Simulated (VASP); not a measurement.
# AlGaAs2 (P-4m2) in VASP: a series of runs

Aim: see how the results for AlGaAs2 move with the level of theory and the settings. Levels: r2SCAN, PBE. Tasks: single point.

All numbers are computed with VASP 6.6.1; they aren't measurements. Logs are shortened: lines on timing, memory, paths and dates and some standing lists are left out, and cuts for length are marked.

### Step 1. The cell of the first run

The structure is tetragonal, space group P-4m2 (No. 115). Conventional cell: a = 4.138 Å, b = 4.138 Å, c = 5.501 Å, α = 90.00°, β = 90.00°, γ = 90.00°. Al (site symmetry -4m2) has 4 As at 2.48 Å within 3.3 Å. Within 3.3 Å of As (site symmetry 2mm) lie 2 Al at 2.48 Å and 2 Ga at 2.49 Å. Within 3.3 Å of Ga (site symmetry -4m2) lie 4 As at 2.49 Å.

### Step 2. Single point, r2SCAN (epitaxial xy strain +3.0%)

File POSCAR:

```
AlGaAs2
1.0
    4.1379847317      0.0000000000      0.0000000000
    0.0000000000      4.1379847317      0.0000000000
    0.0000000000      0.0000000000      5.5010029209
Al As Ga
1 2 1
Direct
    0.0000000000      0.0000000000      0.0000000000
    0.0000000000      0.5000000000      0.2484194107
    0.5000000000      0.0000000000      0.7515805893
    0.5000000000      0.5000000000      0.5000000000
```

File INCAR.step1:

```
SYSTEM = AlGaAs2
PREC = Accurate ; ENCUT = 550
ISMEAR = 0 ; SIGMA = 0.01
LREAL = .FALSE. ; LASPH = .TRUE.
NELM = 120 ; NBANDS = 21
GGA = PE ; ALGO = Normal
EDIFF = 1E-5 ; LWAVE = .TRUE.
LCHARG = .FALSE. ; GGA_COMPAT = .FALSE.
```

File INCAR.step2:

```
SYSTEM = AlGaAs2
PREC = Accurate ; ENCUT = 550
EDIFF = 1E-6 ; ISMEAR = 0
SIGMA = 0.01 ; LREAL = .FALSE.
LASPH = .TRUE. ; NELM = 120
ALGO = Normal ; ISIF = 2
LWAVE = .FALSE. ; LCHARG = .FALSE.
METAGGA = R2SCAN ; LMIXTAU = .TRUE.
NBANDS = 21 ; ISTART = 1
GGA_COMPAT = .FALSE.
```

File KPOINTS:

```
regular mesh
0
G
  6 6 4
  0 0 0
```

Potentials or basis: VASP PAW PBE potentials, release 64 (Al, As, Ga_d).

Launch:

```
$ cat potpaw_PBE.64/Al/POTCAR potpaw_PBE.64/As/POTCAR potpaw_PBE.64/Ga_d/POTCAR > POTCAR
$ cp INCAR.step1 INCAR
$ mpirun -np 1 vasp_std > vasp.out
$ cp INCAR.step2 INCAR
$ mpirun -np 1 vasp_std > vasp.out
```

OUTCAR:

```text
SYSTEM = AlGaAs2
   PREC = Accurate
   ENCUT = 550
   EDIFF = 1E-6
   ISMEAR = 0
   LREAL = .FALSE.
   LASPH = .TRUE.
   NELM = 120
   ISIF = 2
   METAGGA = R2SCAN
   ISTART = 1

 ion  position               nearest neighbor table
   1  0.000  0.000  0.000-   2 2.48   3 2.48   2 2.48   3 2.48
   2  0.000  0.500  0.248-   1 2.48   1 2.48   4 2.49   4 2.49
   3  0.500  0.000  0.752-   1 2.48   1 2.48   4 2.49   4 2.49
   4  0.500  0.500  0.500-   2 2.49   3 2.49   3 2.49   2 2.49

  LATTYP: Found a simple tetragonal cell.
 ALAT       =     4.1379847317
 C/A-ratio  =     1.3293917879

  Lattice vectors:

 A1 = (   4.1379847317,   0.0000000000,   0.0000000000)
 A2 = (   0.0000000000,   4.1379847317,   0.0000000000)
 A3 = (   0.0000000000,   0.0000000000,   5.5010029209)

Analysis of symmetry for initial positions (statically):
=====================================================================
 Subroutine PRICEL returns:
 Original cell was already a primitive cell.

 Routine SETGRP: Setting up the symmetry group for a
 simple tetragonal supercell.

 Subroutine GETGRP returns: Found  8 space group operations
 (whereof  8 operations were pure point group operations)
 out of a pool of 16 trial point group operations.

The static configuration has the point symmetry D_2d.

Analysis of symmetry for dynamics (positions and initial velocities):
=====================================================================
 Subroutine PRICEL returns:
 Original cell was already a primitive cell.

 Routine SETGRP: Setting up the symmetry group for a
 simple tetragonal supercell.

 Subroutine GETGRP returns: Found  8 space group operations
 (whereof  8 operations were pure point group operations)
 out of a pool of 16 trial point group operations.

The dynamic configuration has the point symmetry D_2d.

 Subroutine INISYM returns: Found  8 space group operations
 (whereof  8 operations are pure point group operations),
 and found     1 'primitive' translations

----------------------------------------------------------------------------------------

                                     Primitive cell

  volume of cell :      94.1932

  direct lattice vectors                    reciprocal lattice vectors
[... 87 lines left out ...]
   LSORBIT =      F    spin-orbit coupling
   LASPH  =      T    aspherical Exc in radial PAW
   ENCUT  =  550.0 eV  40.42 Ry    6.36 a.u.   7.91  7.91 10.52*2*pi/ulx,y,z
   NELM   =    120;   NELMIN=  2; NELMDL=  0     # of ELM steps
   EDIFF  = 0.1E-05   stopping-criterion for ELM
   LREAL  =      F    real-space projection
   EDIFFG = 0.1E-04   stopping-criterion for IOM
   NSW    =      0    number of steps for IOM
   IBRION =     -1    ionic relax: 0-MD 1-quasi-New 2-CG
   NFREE  =      0    steps in history (QN), initial steepest desc. (CG)
   ISIF   =      2    stress and relaxation
   ISYM   =      2    0-nonsym 1-usesym 2-fastsym
   POTIM  = 0.5000    time-step for ionic-motion
   TEBEG  =    0.0;   TEEND  =   0.0 temperature during run
   PSTRESS=    0.0 pullay stress
   NELECT =      26.0000    total number of electrons
   NUPDOWN=      -1.0000    fix difference up-down
   EMIN   =  10.00;   EMAX   =-10.00  energy-range for DOS
   EFERMI =   0.00;   METHOD = LEGACY
   ISMEAR =     0;   SIGMA  =   0.01  broadening in eV -4-tet -1-fermi 0-gaus
   EFERMI_NEDOS =   21; number of points for ismear=-14 and -15
   IALGO  =     38    algorithm
   IMIX   =      4    mixing-type and parameters
     AMIX     =   0.40;   BMIX     =  1.00
     AMIX_MAG =   1.60;   BMIX_MAG =  1.00
  volume/ion in A,a.u.               =      23.55       158.91
  Fermi-wavevector in a.u.,A,eV,Ry     =   1.065924  2.014303 15.458845  1.136193
  Thomas-Fermi vector in A             =   2.201491
   LORBIT       =      0    0 simple, 1 ext, 2 COOP (PROOUT), +10 PAW based schemes
   METAGGA = R2SCAN    functional components
   LHFCALC =     F    Hartree Fock is set to
   AEXX    =    0.0000 exact exchange contribution
   IVDW    =     0    specifies the selected vdW correction
   LEPSILON=     F    determine dielectric tensor
   LRPA    =     F    only Hartree local field effects (RPA)
 non-spin polarized calculation
 Gauss-broadening in eV      SIGMA  =   0.01
  energy-cutoff  :      550.00
  volume of cell :       94.19
 maximum number of plane-waves:      2780
 NGX is ok and might be reduce to    32
   NGX = 15   NGY = 15   NGZ = 21

 number of electron      25.9999987 magnetization

 Free energy of the ion-electron system (eV)
  ---------------------------------------------------
  ext. energy  EPLUGINS =         0.00000000
  ---------------------------------------------------
  free energy    TOTEN  =       -49.66656424 eV

  energy without entropy =      -49.66656424  energy(sigma->0) =      -49.66656424

 E-fermi :   3.5168     XC(G=0):  -9.6821

 val. band max:        3.4707508006   @ k =   0.0000   0.0000   0.0000
 cond. band min:       4.5613709149   @ k =   0.0000   0.0000   0.0000
 fundamental gap:      1.0906201143
 Fermi energy:         3.5168102500

 k-point     1 :       0.0000    0.0000    0.0000
  band No.  band energies     occupation
      1     -11.7019      2.00000
      2     -11.6399      2.00000
      3     -11.6399      2.00000
      4     -11.6003      2.00000
      5     -11.5663      2.00000
      6      -9.1825      2.00000
[... 565 lines left out ...]
     20      11.5556      0.00000
     21      11.7000      0.00000

 [... further k-points ...]

------------------------ aborting loop because EDIFF is reached ----------------------------------------

  FORCE on cell =-STRESS in cart. coord.  units (eV):
  Direction    XX          YY          ZZ          XY          YZ          ZX
  --------------------------------------------------------------------------------------
  -------------------------------------------------------------------------------------
  Total       -1.9593189     -1.9593189      0.0122694      0.0000000      0.0000000      0.0000000
  in kB      -33.3269886    -33.3269886      0.2086957      0.0000000      0.0000000      0.0000000
  external PRESSURE =     -22.1484271 kB  Pullay stress =       0.0000000 kB

 VOLUME and BASIS-vectors are now :
 -----------------------------------------------------------------------------
  energy-cutoff  :      550.00
  volume of cell :       94.19
      direct lattice vectors                 reciprocal lattice vectors
     4.137984732  0.000000000  0.000000000     0.241663531  0.000000000  0.000000000
     0.000000000  4.137984732  0.000000000     0.000000000  0.241663531  0.000000000
     0.000000000  0.000000000  5.501002921     0.000000000  0.000000000  0.181785033

 POSITION                                       TOTAL-FORCE (eV/Angst)
 -----------------------------------------------------------------------------------
      0.00000      0.00000      0.00000        -0.000000     -0.000000     -0.000000
      0.00000      2.06899      1.36656        -0.000000     -0.000000     -0.014849
      2.06899      0.00000      4.13445        -0.000000      0.000000      0.014849
      2.06899      2.06899      2.75050         0.000000     -0.000000     -0.000000
 -----------------------------------------------------------------------------------
    total drift:                                0.000000      0.000000     -0.000000

  FREE ENERGIE OF THE ION-ELECTRON SYSTEM (eV)
  ---------------------------------------------------
  free  energy   TOTEN  =       -49.6665642379 eV

  energy  without entropy=      -49.6665642379  energy(sigma->0) =      -49.66656424
```

OUTCAR.step1:

```text
SYSTEM = AlGaAs2
   PREC = Accurate
   ENCUT = 550
   ISMEAR = 0
   LREAL = .FALSE.
   LASPH = .TRUE.
   NELM = 120
[... 805 lines left out ...]
      0.00000      2.06899      1.36656         0.000000      0.000000     -0.054225
      2.06899      0.00000      4.13445        -0.000000      0.000000      0.054225
      2.06899      2.06899      2.75050         0.000000     -0.000000      0.000000
 -----------------------------------------------------------------------------------
    total drift:                                0.000000      0.000000     -0.000000

  FREE ENERGIE OF THE ION-ELECTRON SYSTEM (eV)
  ---------------------------------------------------
  free  energy   TOTEN  =       -17.6034623421 eV

  energy  without entropy=      -17.6034623421  energy(sigma->0) =      -17.60346234
```

OSZICAR.step1:

```text
N       E                     dE             d eps       ncg     rms          rms(c)
DAV:   1     0.155139532399E+03    0.15514E+03   -0.11300E+04  1290   0.140E+03
DAV:   2    -0.630104489044E+00   -0.15577E+03   -0.14814E+03  1410   0.351E+02
DAV:   3    -0.174482490203E+02   -0.16818E+02   -0.16615E+02  1522   0.884E+01
DAV:   4    -0.179671042438E+02   -0.51886E+00   -0.51790E+00  1538   0.165E+01
DAV:   5    -0.179793716655E+02   -0.12267E-01   -0.12266E-01  1547   0.241E+00    0.418E+00
DAV:   6    -0.176468388015E+02    0.33253E+00   -0.50939E-01  1995   0.875E+00    0.250E+00
DAV:   7    -0.176010882089E+02    0.45751E-01   -0.23949E-01  1444   0.238E+00    0.784E-01
DAV:   8    -0.176023041482E+02   -0.12159E-02   -0.21383E-02  1465   0.156E+00    0.183E-01
DAV:   9    -0.176032225476E+02   -0.91840E-03   -0.24424E-03  1492   0.538E-01    0.867E-02
DAV:  10    -0.176033348480E+02   -0.11230E-03   -0.21697E-04  1833   0.112E-01    0.447E-02
DAV:  11    -0.176034614274E+02   -0.12658E-03   -0.18073E-04  1385   0.851E-02    0.586E-03
DAV:  12    -0.176034623421E+02   -0.91477E-06   -0.42622E-06  1137   0.201E-02
   1 F= -.17603462E+02 E0= -.17603462E+02  d E =-.429735E-30
```

Run time: 3.5 min. Hardware: 1 thread of Intel Xeon 8481C, shared host; peak memory 0.25 GiB.

What came out:

| Item | Value |
| --- | --- |
| Free energy | -49.6666 eV |
| Pressure | -2.2 GPa |
| Largest force | 0.015 eV/Å |
| Band gap on the k mesh | 1.09 eV |

Forces on the atoms (eV/Å):
```
Al   0.000  0.000  0.000
As   0.000  0.000 -0.015
As   0.000  0.000  0.015
Ga   0.000  0.000  0.000
```

Levels at points of the mesh, in eV from the valence-band top:
| k point | band 11 | band 12 | band 13 | band 14 | band 15 | band 16 |
| --- | --- | --- | --- | --- | --- | --- |
| (0.00, 0.00, 0.00) | -0.25 | -0.25 | 0.00 | 1.09 | 1.55 | 2.07 |
| (0.50, 0.00, 0.00) | -2.98 | -1.49 | -1.41 | 2.78 | 3.09 | 5.93 |
| (0.50, 0.50, 0.00) | -2.40 | -2.39 | -2.36 | 1.81 | 1.81 | 1.85 |
| (0.00, 0.00, 0.50) | -1.93 | -1.72 | -1.72 | 1.91 | 2.40 | 3.78 |
| (0.50, 0.00, 0.50) | -1.28 | -0.95 | -0.81 | 1.15 | 2.16 | 4.49 |
| (0.50, 0.50, 0.50) | -3.35 | -3.14 | -3.14 | 5.11 | 5.11 | 5.30 |

Caveat: the cell differs from its parent crystal (epitaxial xy strain +3.0%); the PAW data sets were made with another functional, which shifts forces and pressure a little. A k mesh can miss the band edges.

### Step 3. Single point, PBE (strain -2.7%)

File INCAR:

```
  PREC = Accurate
  ENCUT = 500
  EDIFF = 1E-6
  ISMEAR = -1
  SIGMA = 0.02
  LREAL = F
  LASPH = T
  NELM = 120
  ALGO = Normal
  ISIF = 2
  LWAVE = F
  LCHARG = F
  GGA = PE
  NBANDS = 21
  GGA_COMPAT = F
```

File KPOINTS:

```
Automatic mesh
0
Gamma
  6 6 4
```

File POSCAR:

```
AlGaAs2
1.0
    3.9082974667      0.0000000000      0.0000000000
    0.0000000000      3.9082974667      0.0000000000
    0.0000000000      0.0000000000      5.5111198924
Al As Ga
1 2 1
Direct
    0.0000000000      0.0000000000      0.0000000000
    0.0000000000      0.5000000000      0.2495261403
    0.5000000000      0.0000000000      0.7504738597
    0.5000000000      0.5000000000      0.5000000000
```

Potentials or basis: VASP PAW PBE potentials, release 64 (Al, As, Ga_d).

Launch:

```
$ cat potpaw_PBE.64/Al/POTCAR potpaw_PBE.64/As/POTCAR potpaw_PBE.64/Ga_d/POTCAR > POTCAR
$ mpirun -np 1 vasp_std > vasp.out
```

Run time: 55 s. Hardware: 1 thread of Intel Xeon 8481C, shared host; peak memory 0.21 GiB.

The run converged. Its results:

- Free energy: -17.3507 eV
- Pressure: 9.8 GPa
- Largest force: 0.070 eV/Å
- Band gap on the k mesh: 1.31 eV (least direct gap 1.39 eV)

Forces in eV/Å, atoms in the order of the input:
```
Al   0.000  0.000  0.000
As   0.000  0.000 -0.070
As   0.000  0.000  0.070
Ga   0.000  0.000  0.000
```

Stress tensor (GPa, compression positive):
```
9.78 0.00 0.00
0.00 9.78 0.00
0.00 0.00 9.69
```

Levels at points of the mesh, in eV from the valence-band top:
| k point | band 10 | band 11 | band 12 | band 13 | band 14 | band 15 | band 16 | band 17 |
| --- | --- | --- | --- | --- | --- | --- | --- | --- |
| (0.00, 0.00, 0.00) | -2.65 | -0.05 | 0.00 | 0.00 | 1.39 | 1.48 | 2.34 | 4.08 |
| (0.50, 0.00, 0.00) | -3.40 | -3.38 | -1.17 | -1.15 | 3.12 | 3.28 | 5.86 | 5.87 |
| (0.50, 0.50, 0.00) | -2.65 | -2.63 | -2.63 | -2.60 | 1.31 | 1.31 | 1.45 | 2.45 |
| (0.00, 0.00, 0.50) | -1.79 | -1.79 | -1.54 | -1.54 | 2.02 | 2.42 | 3.71 | 3.72 |
| (0.50, 0.00, 0.50) | -1.11 | -1.10 | -1.03 | -1.00 | 1.32 | 2.34 | 4.51 | 4.51 |
| (0.50, 0.50, 0.50) | -3.78 | -3.57 | -3.38 | -3.38 | 4.53 | 4.53 | 5.24 | 5.80 |

Caveat: the cell differs from its parent crystal (strain -2.7%); the cell stands under pressure.
